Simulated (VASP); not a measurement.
# As in VASP: single point with PBE

Aim: the single point of As with PBE.

Everything below comes from runs of VASP 6.6.1. Logs are shortened: lines on timing, memory, paths and dates and some standing lists are left out, and cuts for length are marked.

### 1 The cell of the first run

The cell holds a slab with vacuum, 2 atoms: a = 3.622 Å, b = 3.622 Å, c = 22.220 Å, α = 90.00°, β = 90.00°, γ = 120.00°.

### 2 Single point, PBE

Input file INCAR:

```
PREC = Accurate
ENCUT = 400
EDIFF = 1E-6
ISMEAR = 0
SIGMA = 0.04
LREAL = F
LASPH = T
NELM = 120
ALGO = Normal
ISIF = 2
LWAVE = F
LCHARG = F
LDIPOL = T
IDIPOL = 3
DIPOL = 0.5 0.5 0.632
GGA = PE
NBANDS = 12
GGA_COMPAT = F
NELMDL = -8
```

Input file KPOINTS:

```
regular mesh
0
Gamma
  12 12 1
```

Input file POSCAR:

```
As
1.0
    3.6216357247      0.0000000000      0.0000000000
   -1.8108178623      3.1364285408      0.0000000000
    0.0000000000      0.0000000000     22.2200000000
As
2
Direct
    0.0000000000      0.0000000000      0.6013613977
    0.6666666667      0.3333333333      0.6624249426
```

Potentials or basis: VASP PAW PBE potentials, release 64 (As).

The run is started by

```console
$ cat potpaw_PBE.64/As/POTCAR > POTCAR
$ mpirun -np 1 vasp_std > vasp.out
```

OUTCAR:

```text
PREC = Accurate
   ENCUT = 400
   EDIFF = 1E-6
   ISMEAR = 0
   LREAL = F
   LASPH = T
   NELM = 120
   ISIF = 2
   GGA = PE
   NELMDL = -8

 ion  position               nearest neighbor table
   1  0.000  0.000  0.601-   2 2.49   2 2.49   2 2.49
   2  0.667  0.333  0.662-   1 2.49   1 2.49   1 2.49

  LATTYP: Found a hexagonal cell.
 ALAT       =     3.6216357247
 C/A-ratio  =     6.1353492425

  Lattice vectors:

 A1 = (   3.6216357247,   0.0000000000,   0.0000000000)
 A2 = (  -1.8108178623,   3.1364285408,   0.0000000000)
 A3 = (   0.0000000000,   0.0000000000,  22.2200000000)

Analysis of symmetry for initial positions (statically):
=====================================================================
 Subroutine PRICEL returns:
 Original cell was already a primitive cell.

 Routine SETGRP: Setting up the symmetry group for a
 hexagonal supercell.

 Subroutine GETGRP returns: Found 12 space group operations
 (whereof  6 operations were pure point group operations)
 out of a pool of 24 trial point group operations.

The static configuration has the point symmetry C_3v.
 The point group associated with its full space group is D_3d.

Analysis of symmetry for dynamics (positions and initial velocities):
=====================================================================
 Subroutine PRICEL returns:
 Original cell was already a primitive cell.

 Routine SETGRP: Setting up the symmetry group for a
 hexagonal supercell.

 Subroutine GETGRP returns: Found 12 space group operations
 (whereof  6 operations were pure point group operations)
 out of a pool of 24 trial point group operations.

The dynamic configuration has the point symmetry C_3v.
 The point group associated with its full space group is D_3d.

 Subroutine INISYM returns: Found 12 space group operations
 (whereof  6 operations are pure point group operations),
 and found     1 'primitive' translations

----------------------------------------------------------------------------------------

                                     Primitive cell

  volume of cell :     252.3970

  direct lattice vectors                    reciprocal lattice vectors
     3.621635725  0.000000000  0.000000000     0.276118328  0.159416991  0.000000000
    -1.810817862  3.136428541  0.000000000     0.000000000  0.318833982  0.000000000
     0.000000000  0.000000000 22.220000000     0.000000000  0.000000000  0.045004500

  length of vectors
     3.621635725  3.621635725 22.220000000     0.318833982  0.318833982  0.045004500

  position of ions in fractional coordinates (direct lattice)
     0.000000000  0.000000000  0.601361398
     0.666666667  0.333333333  0.662424943

  ion indices of the primitive-cell ions
   primitive index   ion index
                 1           1
                 2           2

----------------------------------------------------------------------------------------

 KPOINTS: regular mesh

Automatic generation of k-mesh.
 Grid dimensions read from file:
 generate k-points for:   12   12    1

 Generating k-lattice:

  Cartesian coordinates                     Fractional coordinates (reciprocal lattice)
     0.023009861  0.013284749  0.000000000     0.083333333  0.000000000  0.000000000
     0.000000000  0.026569498  0.000000000     0.000000000  0.083333333  0.000000000
     0.000000000  0.000000000  0.045004500     0.000000000  0.000000000  1.000000000

  Length of vectors
     0.026569498  0.026569498  0.045004500

  Shift w.r.t. Gamma in fractional coordinates (k-lattice)
     0.000000000  0.000000000  0.000000000

 Subroutine IBZKPT returns following result:
 ===========================================

 Found     19 irreducible k-points:

 Following reciprocal coordinates:
            Coordinates               Weight
  0.000000  0.000000  0.000000      1.000000
  0.083333 -0.000000  0.000000      6.000000
  0.166667 -0.000000  0.000000      6.000000
  0.250000 -0.000000  0.000000      6.000000
  0.333333 -0.000000  0.000000      6.000000
  0.416667 -0.000000  0.000000      6.000000
[... 11 lines left out ...]
  0.333333  0.250000  0.000000     12.000000
  0.333333  0.333333  0.000000      2.000000
   k-points           NKPTS =     19   k-points in BZ     NKDIM =     19   number of bands    NBANDS=     12
   number of dos      NEDOS =    301   number of ions     NIONS =      2
   total plane-waves  NPLWV =  86400
   dimension x,y,z NGX =    24 NGY =   24 NGZ =  150
   dimension x,y,z NGXF=    48 NGYF=   48 NGZF=  300
   ions per type =               2
   NGX,Y,Z   is equivalent  to a cutoff of  11.02, 11.02, 11.22 a.u.
   NGXF,Y,Z  is equivalent  to a cutoff of  22.03, 22.03, 22.45 a.u.
 SYSTEM =  unknown system
   PREC   = accura    normal or accurate (medium, high low for compatibility)
   ISTART =      0    job   : 0-new  1-cont  2-samecut
   ICHARG =      2    charge: 1-file 2-atom 10-const
   ISPIN  =      1    spin polarized calculation?
   LNONCOLLINEAR =      F non collinear calculations
   LSORBIT =      F    spin-orbit coupling
   LASPH  =      T    aspherical Exc in radial PAW
   ENCUT  =  400.0 eV  29.40 Ry    5.42 a.u.   5.91  5.91 36.24*2*pi/ulx,y,z
   NELM   =    120;   NELMIN=  2; NELMDL= -8     # of ELM steps
   EDIFF  = 0.1E-05   stopping-criterion for ELM
   LREAL  =      F    real-space projection
[... 7 lines left out ...]
   TEBEG  =    0.0;   TEEND  =   0.0 temperature during run
   PSTRESS=    0.0 pullay stress
   NELECT =      10.0000    total number of electrons
   NUPDOWN=      -1.0000    fix difference up-down
   EMIN   =  10.00;   EMAX   =-10.00  energy-range for DOS
   EFERMI =   0.00;   METHOD = LEGACY
   ISMEAR =     0;   SIGMA  =   0.04  broadening in eV -4-tet -1-fermi 0-gaus
   EFERMI_NEDOS =   21; number of points for ismear=-14 and -15
   IALGO  =     38    algorithm
   IMIX   =      4    mixing-type and parameters
     AMIX     =   0.40;   BMIX     =  1.00
     AMIX_MAG =   1.60;   BMIX_MAG =  1.00
  volume/ion in A,a.u.               =     126.20       851.63
  Fermi-wavevector in a.u.,A,eV,Ry     =   0.558102  1.054659  4.237910  0.311478
  Thomas-Fermi vector in A             =   1.592981
   LORBIT       =      0    0 simple, 1 ext, 2 COOP (PROOUT), +10 PAW based schemes
   GGA     = PE    functional components
   LHFCALC =     F    Hartree Fock is set to
   AEXX    =    0.0000 exact exchange contribution
   IVDW    =     0    specifies the selected vdW correction
   LEPSILON=     F    determine dielectric tensor
   LRPA    =     F    only Hartree local field effects (RPA)
 non-spin polarized calculation
 Gauss-broadening in eV      SIGMA  =   0.04
  energy-cutoff  :      400.00
  volume of cell :      252.40
 maximum number of plane-waves:      4626
 NGX is ok and might be reduce to    24

 number of electron      10.0000000 magnetization

 dipolmoment           0.000000      0.000000     -0.000000 electrons x Angstroem

 number of electron       9.9999996 magnetization

 dipolmoment           0.000000      0.000000      0.000001 electrons x Angstroem

 Free energy of the ion-electron system (eV)
  ---------------------------------------------------
  ext. energy  EPLUGINS =         0.00000000
  ---------------------------------------------------
  free energy    TOTEN  =        -9.32431115 eV

  energy without entropy =       -9.32431115  energy(sigma->0) =       -9.32431115

 E-fermi :  -3.6799     XC(G=0):  -2.3413

 val. band max:       -3.9162350236   @ k =   0.0000   0.0000   0.0000
 cond. band min:      -2.1201472295   @ k =   0.3333  -0.0000   0.0000
 fundamental gap:      1.7960877941
 Fermi energy:        -3.6799319545

 k-point     1 :       0.0000    0.0000    0.0000
  band No.  band energies     occupation
      1     -17.2710      2.00000
      2     -10.7755      2.00000
      3      -4.1343      2.00000
      4      -3.9162      2.00000
      5      -3.9162      2.00000
      6      -1.9806      0.00000
      7      -0.3059      0.00000
      8      -0.3059      0.00000
      9       1.1606      0.00000
     10       1.4003      0.00000
     11       2.0116      0.00000
     12       2.4565      0.00000

 k-point     2 :       0.0833   -0.0000    0.0000
  band No.  band energies     occupation
      1     -17.1796      2.00000
      2     -10.7702      2.00000
      3      -4.7951      2.00000
      4      -4.1180      2.00000
      5      -4.0936      2.00000
      6      -1.3294      0.00000
      7      -0.4144      0.00000
      8      -0.0869      0.00000
      9       1.2824      0.00000
     10       1.5079      0.00000
     11       2.1158      0.00000
     12       2.5645      0.00000

 k-point     3 :       0.1667   -0.0000    0.0000
  band No.  band energies     occupation
      1     -16.9084      2.00000
      2     -10.8068      2.00000
      3      -6.0735      2.00000
      4      -4.5674      2.00000
      5      -4.0122      2.00000
      6      -1.5445      0.00000
      7       0.2727      0.00000
      8       0.3575      0.00000
      9       1.6020      0.00000
     10       1.8326      0.00000
     11       2.4170      0.00000
     12       2.8744      0.00000
[... 211 lines left out ...]
 k-point    18 :       0.3333    0.2500    0.0000
  band No.  band energies     occupation
      1     -14.3780      2.00000
      2     -13.1509      2.00000
      3      -7.9485      2.00000
      4      -6.1489      2.00000
      5      -5.2265      2.00000
      6      -1.3560      0.00000
      7       0.4739      0.00000
      8       0.9894      0.00000
      9       3.9182      0.00000
     10       4.6287      0.00000
     11       4.8482      0.00000
     12       5.2213      0.00000

 k-point    19 :       0.3333    0.3333    0.0000
  band No.  band energies     occupation
      1     -13.7517      2.00000
      2     -13.7517      2.00000
      3      -8.1782      2.00000
      4      -5.6678      2.00000
      5      -5.6678      2.00000
      6      -1.5932      0.00000
      7       0.9503      0.00000
      8       0.9503      0.00000
      9       4.3511      0.00000
     10       5.0434      0.00000
     11       5.0434      0.00000
     12       5.8340      0.00000

------------------------ aborting loop because EDIFF is reached ----------------------------------------

 vacuum level on the upper side and lower side of the slab       (xc-potential included)        -0.008        -0.007

  FORCE on cell =-STRESS in cart. coord.  units (eV):
  Direction    XX          YY          ZZ          XY          YZ          ZX
  --------------------------------------------------------------------------------------
  -------------------------------------------------------------------------------------
  Total        0.0738584      0.0738584      0.6306774      0.0000000      0.0000000     -0.0000000
  in kB        0.4688418      0.4688418      4.0034426      0.0000000      0.0000000     -0.0000000
  external PRESSURE =       1.6470421 kB  Pullay stress =       0.0000000 kB

 VOLUME and BASIS-vectors are now :
 -----------------------------------------------------------------------------
  energy-cutoff  :      400.00
  volume of cell :      252.40
      direct lattice vectors                 reciprocal lattice vectors
     3.621635725  0.000000000  0.000000000     0.276118328  0.159416991  0.000000000
    -1.810817862  3.136428541  0.000000000     0.000000000  0.318833982  0.000000000
     0.000000000  0.000000000 22.220000000     0.000000000  0.000000000  0.045004500

 POSITION                                       TOTAL-FORCE (eV/Angst)
 -----------------------------------------------------------------------------------
      0.00000      0.00000     13.36225        -0.000000      0.000000     -0.469747
      1.81082      1.04548     14.71908         0.000000     -0.000000      0.469747
 -----------------------------------------------------------------------------------
    total drift:                               -0.000000      0.000000      0.000007

  FREE ENERGIE OF THE ION-ELECTRON SYSTEM (eV)
  ---------------------------------------------------
  free  energy   TOTEN  =        -9.3243111499 eV

  energy  without entropy=       -9.3243111499  energy(sigma->0) =       -9.32431115

 vacuum level on the upper side and lower side of the slab         1.678         1.678
```

Wall time 77 s (1 thread of Intel Xeon 8481C, shared host); peak memory 0.27 GiB.

Results:

| Property | Result |
| --- | --- |
| Free energy | -9.3243 eV |
| Largest force | 0.470 eV/Å |
| Band gap on the k mesh | 1.80 eV (least direct gap 1.94 eV) |

Forces in eV/Å, atoms in the order of the input:
```
As   0.000  0.000 -0.470
As   0.000  0.000  0.470
```
